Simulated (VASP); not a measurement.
# MnGa3 (Fm-3m) in VASP: a series of runs, part 2 of 2

VASP 6.6.1.

## 3. Relaxation of cell and atoms, PBEsol

This run uses another cell than the first one, of 16.03 Å³/atom.

The input, INCAR:

```
SYSTEM = MnGa3
  ALGO = Fast
  EDIFF = 1E-6
  EDIFFG = -0.01
  ENCUT = 600
  GGA = PS
  IBRION = 2
  ISIF = 3
  ISMEAR = 0
  LASPH = .TRUE.
  LCHARG = .FALSE.
  LREAL = .FALSE.
  LWAVE = .FALSE.
  NELM = 100
  NSW = 80
  PREC = Accurate
  SIGMA = 0.1
```

The input, KPOINTS:

```
k-points
0
G
  12 12 12
  0 0 0
```

The input, POSCAR:

```
MnGa3
1.0
    0.0000000000      3.1769426454      3.1769426454
    3.1769426454      0.0000000000      3.1769426454
    3.1769426454      3.1769426454      0.0000000000
Ga Mn
3 1
Direct
    0.2500000000      0.2500000000      0.2500000000
    0.7500000000      0.7500000000      0.7500000000
    0.5000000000      0.5000000000      0.5000000000
    0.0000000000      0.0000000000      0.0000000000
```

Potentials or basis: VASP PAW PBE potentials, release 64 (Ga_d, Mn_pv).

Command:

```sh
> cat potpaw_PBE.64/Ga_d/POTCAR potpaw_PBE.64/Mn_pv/POTCAR > POTCAR
> mpirun -np 1 vasp_std > vasp.out
```

OUTCAR:

```text
SYSTEM = MnGa3
   EDIFF = 1E-6
   EDIFFG = -0.01
   ENCUT = 600
   GGA = PS
   IBRION = 2
   ISIF = 3
   ISMEAR = 0
   LASPH = .TRUE.
   LREAL = .FALSE.
   NELM = 100
   NSW = 80
   PREC = Accurate

 ion  position               nearest neighbor table
   1  0.250  0.250  0.250-   4 2.75   4 2.75   4 2.75   3 2.75   4 2.75   3 2.75   3 2.75   3 2.75

   2  0.750  0.750  0.750-   3 2.75   3 2.75   3 2.75   3 2.75   4 2.75   4 2.75   4 2.75   4 2.75

   3  0.500  0.500  0.500-   1 2.75   1 2.75   1 2.75   1 2.75   2 2.75   2 2.75   2 2.75   2 2.75

   4  0.000  0.000  0.000-   2 2.75   2 2.75   2 2.75   1 2.75   2 2.75   1 2.75   1 2.75   1 2.75

  LATTYP: Found a face centered cubic cell.
 ALAT       =     6.3538852908

  Lattice vectors:

 A1 = (   0.0000000000,   3.1769426454,   3.1769426454)
 A2 = (   3.1769426454,   0.0000000000,   3.1769426454)
 A3 = (   3.1769426454,   3.1769426454,   0.0000000000)

Analysis of symmetry for initial positions (statically):
=====================================================================
 Subroutine PRICEL returns:
 Original cell was already a primitive cell.

 Routine SETGRP: Setting up the symmetry group for a
 face centered cubic supercell.

 Subroutine GETGRP returns: Found 48 space group operations
 (whereof 48 operations were pure point group operations)
 out of a pool of 48 trial point group operations.

The static configuration has the point symmetry O_h .

Analysis of symmetry for dynamics (positions and initial velocities):
=====================================================================
 Subroutine PRICEL returns:
 Original cell was already a primitive cell.

 Routine SETGRP: Setting up the symmetry group for a
 face centered cubic supercell.

 Subroutine GETGRP returns: Found 48 space group operations
 (whereof 48 operations were pure point group operations)
 out of a pool of 48 trial point group operations.
[... 131 lines left out ...]
   LHFCALC =     F    Hartree Fock is set to
   AEXX    =    0.0000 exact exchange contribution
   IVDW    =     0    specifies the selected vdW correction
   LEPSILON=     F    determine dielectric tensor
   LRPA    =     F    only Hartree local field effects (RPA)
 conjugate gradient relaxation of ions
 non-spin polarized calculation
 RMM-DIIS sequential band-by-band and
 Gauss-broadening in eV      SIGMA  =   0.10
  energy-cutoff  :      600.00
  volume of cell :       64.13
 maximum number of plane-waves:      2164
   NGX = 17   NGY = 17   NGZ = 17

--------------------------------------- Ionic step        1  -------------------------------------------

 number of electron      52.0000016 magnetization

 Free energy of the ion-electron system (eV)
  ---------------------------------------------------
  ext. energy  EPLUGINS =         0.00000000
  ---------------------------------------------------
  free energy    TOTEN  =       -18.01508503 eV

  energy without entropy =      -17.99135667  energy(sigma->0) =      -18.00322085

------------------------ aborting loop because EDIFF is reached ----------------------------------------

  FORCE on cell =-STRESS in cart. coord.  units (eV):
  Direction    XX          YY          ZZ          XY          YZ          ZX
  --------------------------------------------------------------------------------------
  -------------------------------------------------------------------------------------
  Total       -3.9490889     -3.9490889     -3.9490889      0.0000000      0.0000000      0.0000000
  in kB      -98.6618770    -98.6618770    -98.6618770      0.0000000      0.0000000      0.0000000
  external PRESSURE =     -98.6618770 kB  Pullay stress =       0.0000000 kB
[... 63 lines left out ...]
--------------------------------------- Ionic step        3  -------------------------------------------

 number of electron      52.0000015 magnetization

 Free energy of the ion-electron system (eV)
  ---------------------------------------------------
  ext. energy  EPLUGINS =         0.00000000
  ---------------------------------------------------
  free energy    TOTEN  =       -18.27370575 eV

  energy without entropy =      -18.25312154  energy(sigma->0) =      -18.26341365

 E-fermi :   8.0902     XC(G=0): -12.6342

 val. band max:        8.0856246516   @ k =  -0.3333   0.5000   0.1667
 cond. band min:       8.0984546229   @ k =  -0.4167   0.1667   0.0000
 fundamental gap:      0.0128299713
 Fermi energy:         8.0902237988

 k-point     1 :       0.0000    0.0000    0.0000
  band No.  band energies     occupation
      1     -39.1457      2.00000
      2     -39.1457      2.00000
      3     -39.1457      2.00000
      4      -7.3124      2.00000
      5      -7.3124      2.00000
      6      -7.2851      2.00000
[... 805 lines left out ...]
     30      11.1662      0.00000
     31      12.9732      0.00000

 [... further k-points ...]

------------------------ aborting loop because EDIFF is reached ----------------------------------------

  FORCE on cell =-STRESS in cart. coord.  units (eV):
  Direction    XX          YY          ZZ          XY          YZ          ZX
  --------------------------------------------------------------------------------------
  -------------------------------------------------------------------------------------
  Total        0.0103049      0.0103049      0.0103049      0.0000000      0.0000000      0.0000000
  in kB        0.2912204      0.2912204      0.2912204      0.0000000      0.0000000      0.0000000
  external PRESSURE =       0.2912204 kB  Pullay stress =       0.0000000 kB
[... 19 lines left out ...]
  FREE ENERGIE OF THE ION-ELECTRON SYSTEM (eV)
  ---------------------------------------------------
  free  energy   TOTEN  =       -18.2737057527 eV

  energy  without entropy=      -18.2531215392  energy(sigma->0) =      -18.26341365

 reached required accuracy - stopping structural energy minimisation
```

CONTCAR:

```text
MnGa3
   1.00000000000000
    -0.0000000000000000    3.0490681453597519    3.0490681453597519
     3.0490681453597519    0.0000000000000000    3.0490681453597519
     3.0490681453597519    3.0490681453597519    0.0000000000000000
  Ga              Mn
     3     1
Direct
     0.2500000000000000    0.2500000000000000    0.2500000000000000
     0.7500000000000000    0.7500000000000000    0.7500000000000000
     0.5000000000000000    0.5000000000000000    0.5000000000000000
     0.0000000000000000    0.0000000000000000    0.0000000000000000

  0.00000000E+00  0.00000000E+00  0.00000000E+00
  0.00000000E+00  0.00000000E+00  0.00000000E+00
  0.00000000E+00  0.00000000E+00  0.00000000E+00
  0.00000000E+00  0.00000000E+00  0.00000000E+00
```

It took 6.2 min on 1 thread of Intel Xeon Platinum 8488C (Sapphire Rapids), shared host; peak memory 0.32 GiB.

What came out:

```yaml
Free_energy: -18.2737 eV
Relaxed_volume: 14.17 Å³/atom
Relaxed_cell: a = 4.312 Å, b = 4.312 Å, c = 4.312 Å, α = 60.00°, β = 60.00°, γ = 60.00°
Space_group_after_relaxing_to_0.1_Å: Fm-3m (No. 225)
Energy_gained_by_relaxing: 64.7 meV/atom
Ionic_steps: 3
Pressure_after_relaxing: 0.0 GPa
Band_gap_on_the_k_mesh: zero (bands 26 and 27 overlap by 1.00 eV)
```

The path:
```
step  energy change (eV)  largest force (eV/Å)  pressure (GPa)  volume (Å³)
   1              0.0000                0.0000           -9.87        64.13
   2             -0.2478                0.0000            2.70        55.40
   3             -0.2586                0.0000            0.03        56.69
```

Final structure:
```cif
data_structure
_symmetry_space_group_name_H-M 'P 1'
_symmetry_Int_Tables_number 1
_cell_length_a 4.3120
_cell_length_b 4.3120
_cell_length_c 4.3120
_cell_angle_alpha 60.000
_cell_angle_beta 60.000
_cell_angle_gamma 60.000
_cell_volume 56.69
loop_
_atom_site_label
_atom_site_type_symbol
_atom_site_fract_x
_atom_site_fract_y
_atom_site_fract_z
_atom_site_occupancy
Ga1 Ga 0.25000 0.25000 0.25000 1
Ga2 Ga 0.75000 0.75000 0.75000 1
Ga3 Ga 0.50000 0.50000 0.50000 1
Mn1 Mn 0.00000 0.00000 0.00000 1
```

Levels at points of the mesh, in eV from the Fermi level:
| k point | band 22 | band 23 | band 24 | band 25 | band 26 | band 27 | band 28 | band 29 | band 30 | band 31 |
| --- | --- | --- | --- | --- | --- | --- | --- | --- | --- | --- |
| (0.00, 0.00, 0.00) | -2.51 | -1.00 | -0.61 | -0.61 | 0.61 | 0.61 | 0.61 | 1.33 | 3.27 | 4.05 |
| (0.50, 0.00, 0.00) | -2.96 | -1.63 | -1.02 | -0.53 | -0.53 | 0.22 | 0.22 | 2.06 | 2.06 | 3.10 |
| (0.50, 0.50, 0.00) | -4.06 | -4.06 | -1.46 | -0.53 | -0.53 | -0.37 | 0.71 | 1.60 | 7.72 | 7.72 |

Caveat: the PAW data sets were made with another functional, which shifts forces and pressure a little; the run has no spin polarisation.
